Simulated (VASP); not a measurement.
# Si63P (a cell with a defect) in VASP: further runs, part 2 of 2

VASP 6.6.1.

## Step 3: Single point, PBEsol

The input, INCAR:

```
SYSTEM = Si63P
PREC = Accurate ; ENCUT = 400
EDIFF = 1E-6 ; ISMEAR = -1
SIGMA = 0.05 ; LREAL = Auto
LASPH = .True. ; NELM = 120
ALGO = Normal ; ISIF = 2
LWAVE = .False. ; LCHARG = .False.
GGA = PS ; NBANDS = 166
NELECT = 256.0 ; ISYM = 0
GGA_COMPAT = .False.
```

The input, KPOINTS:

```
Automatic mesh
0
Gamma
  1 1 1
  0.25 0.25 0.25
```

The input, POSCAR:

```
Si63P
1.0
   10.8655790000      0.0000000000      0.0000000000
    0.0000000000     10.8655790000      0.0000000000
    0.0000000000      0.0000000000     10.8655790000
Si P
63 1
Direct
    0.9998630000      0.0001130000      0.9999050000
    0.9999600000      0.0004250000      0.4995400000
    0.9998110000      0.4999710000      0.0000460000
    0.9999090000      0.5001880000      0.4998420000
    0.4995670000      0.0004620000      0.0000180000
    0.4998880000      0.0003810000      0.4999450000
    0.4998200000      0.5003240000      0.0000010000
    0.1248150000      0.1252220000      0.1246880000
    0.1255610000      0.1258400000      0.6255490000
    0.1255710000      0.6258450000      0.1255920000
    0.1244210000      0.6254810000      0.6250280000
    0.6255050000      0.1259250000      0.1257320000
    0.6251760000      0.1247700000      0.6252320000
    0.6251090000      0.6255850000      0.1245200000
    0.6247890000      0.6250140000      0.6250130000
    0.2493310000      0.2499370000      0.9991140000
    0.2497170000      0.2500810000      0.4974140000
    0.2497790000      0.7501960000      0.9999180000
    0.2504040000      0.7498550000      0.5014250000
    0.7498260000      0.2501060000      0.9999230000
    0.7490680000      0.2510380000      0.5014410000
    0.7501600000      0.7506530000      0.0001450000
    0.7497830000      0.7501270000      0.4987910000
    0.3745340000      0.3749740000      0.1236880000
    0.3750040000      0.3753460000      0.6236340000
    0.3747970000      0.8745840000      0.1254820000
    0.3752820000      0.8759570000      0.6251270000
    0.8739890000      0.3751500000      0.1255340000
    0.8756630000      0.3755320000      0.6251850000
    0.8753360000      0.8756310000      0.1253410000
    0.8750520000      0.8752920000      0.6257150000
    0.2493310000      0.9995800000      0.2492140000
    0.2499960000      0.0002140000      0.7500000000
    0.2499350000      0.4980170000      0.2499680000
    0.2505610000      0.5017510000      0.7491200000
    0.7499890000      0.0001900000      0.2499780000
    0.7503080000      0.0004020000      0.7502920000
    0.7491840000      0.5016990000      0.2506230000
    0.7500020000      0.4989150000      0.7500550000
    0.3745790000      0.1239870000      0.3745280000
    0.3748310000      0.1260840000      0.8742400000
    0.3749800000      0.6243530000      0.3752620000
    0.3750390000      0.6254490000      0.8755920000
    0.8740390000      0.1260860000      0.3749020000
    0.8753400000      0.1255680000      0.8753820000
    0.8755620000      0.6255040000      0.3752430000
    0.8749630000      0.6262070000      0.8750340000
    0.9991170000      0.2496560000      0.2492040000
    0.9999640000      0.2501200000      0.7499270000
    0.9999740000      0.7501840000      0.2499130000
    0.0002800000      0.7505200000      0.7502360000
    0.4976480000      0.2503310000      0.2499350000
    0.5014230000      0.2509630000      0.7491980000
    0.5012740000      0.7496570000      0.2505950000
    0.4986410000      0.7501320000      0.7498790000
    0.1235520000      0.3749760000      0.3744700000
    0.1254060000      0.3752950000      0.8741570000
    0.1255380000      0.8746780000      0.3747490000
    0.1252530000      0.8756670000      0.8752980000
    0.6235830000      0.3757670000      0.3753930000
    0.6249880000      0.3755510000      0.8757360000
    0.6250330000      0.8760170000      0.3752770000
    0.6255960000      0.8752930000      0.8749910000
    0.4999430000      0.5007160000      0.5003960000
```

Potentials or basis: VASP PAW PBE potentials, release 64 (Si, P).

Started as:

```console
> cat potpaw_PBE.64/Si/POTCAR potpaw_PBE.64/P/POTCAR > POTCAR
> mpirun -np 1 vasp_std > vasp.out
```

Wall time 31 min (1 thread of Intel Xeon 8259CL, shared host); peak memory 0.92 GiB.

It converged, with:

| Quantity | Value |
| --- | --- |
| Free energy | -373.9382 eV |
| Largest force | 0.070 eV/Å |

Forces in eV/Å, atoms in the order of the input:
```
Si   0.021  0.028  0.020
Si   0.020  0.028  0.052
Si   0.035  0.053  0.029
Si   0.017  0.029  0.028
Si   0.051  0.026  0.028
Si   0.023  0.020  0.024
Si   0.023  0.028  0.021
Si  -0.023 -0.026 -0.028
Si  -0.018 -0.033 -0.040
Si  -0.030 -0.050 -0.026
Si  -0.026 -0.024 -0.022
Si  -0.034 -0.035 -0.029
Si  -0.020 -0.029 -0.023
Si  -0.024 -0.029 -0.030
Si  -0.013 -0.020 -0.024
Si   0.017  0.016  0.037
Si   0.022  0.032  0.037
Si   0.021  0.035  0.021
Si   0.020  0.016  0.026
Si   0.021  0.022  0.021
Si   0.030  0.019  0.033
Si   0.027  0.029  0.029
Si   0.011  0.023  0.020
Si  -0.010 -0.015 -0.013
Si   0.019  0.021 -0.005
Si  -0.035 -0.027 -0.024
Si  -0.031 -0.014 -0.024
Si  -0.013 -0.036 -0.022
Si  -0.019 -0.035 -0.031
Si  -0.025 -0.030 -0.036
Si  -0.037 -0.040 -0.023
Si   0.028  0.037  0.029
Si   0.013  0.030  0.021
Si   0.016  0.032  0.019
Si   0.008  0.017  0.026
Si   0.016  0.029  0.018
Si   0.020  0.023  0.025
Si   0.020  0.036  0.018
Si   0.003  0.025  0.013
Si  -0.016 -0.019 -0.023
Si  -0.032 -0.028 -0.025
Si   0.024 -0.020  0.019
Si  -0.017 -0.028 -0.015
Si  -0.011 -0.029 -0.037
Si  -0.026 -0.036 -0.027
Si  -0.017 -0.033 -0.031
Si  -0.035 -0.028 -0.039
Si   0.030  0.032  0.033
Si   0.015  0.022  0.027
Si   0.015  0.031  0.020
Si   0.009  0.032  0.022
Si   0.025  0.024  0.028
Si   0.018  0.016  0.024
Si   0.030  0.029  0.017
Si   0.018  0.017  0.021
Si  -0.016 -0.028 -0.020
Si  -0.017 -0.029 -0.024
Si  -0.028 -0.019 -0.035
Si  -0.029 -0.027 -0.022
Si  -0.014  0.011  0.008
Si  -0.016 -0.028 -0.022
Si  -0.020 -0.028 -0.028
Si  -0.019 -0.026 -0.037
P   -0.014 -0.021 -0.028
```

Levels at points of the mesh, in eV from the Fermi level:
```tsv
k point	band 125	band 126	band 127	band 128	band 129	band 130	band 131	band 132
(0.25, 0.25, 0.25)	-1.02	-0.96	-0.52	-0.52	0.49	0.58	0.58	0.98
```

Caveat: the cell carries a net charge on a neutralising background, which shifts energy and pressure; the cell is charged against a uniform background, so pressure and absolute levels hang on convention; the PAW data sets were made with another functional, which shifts forces and pressure a little.
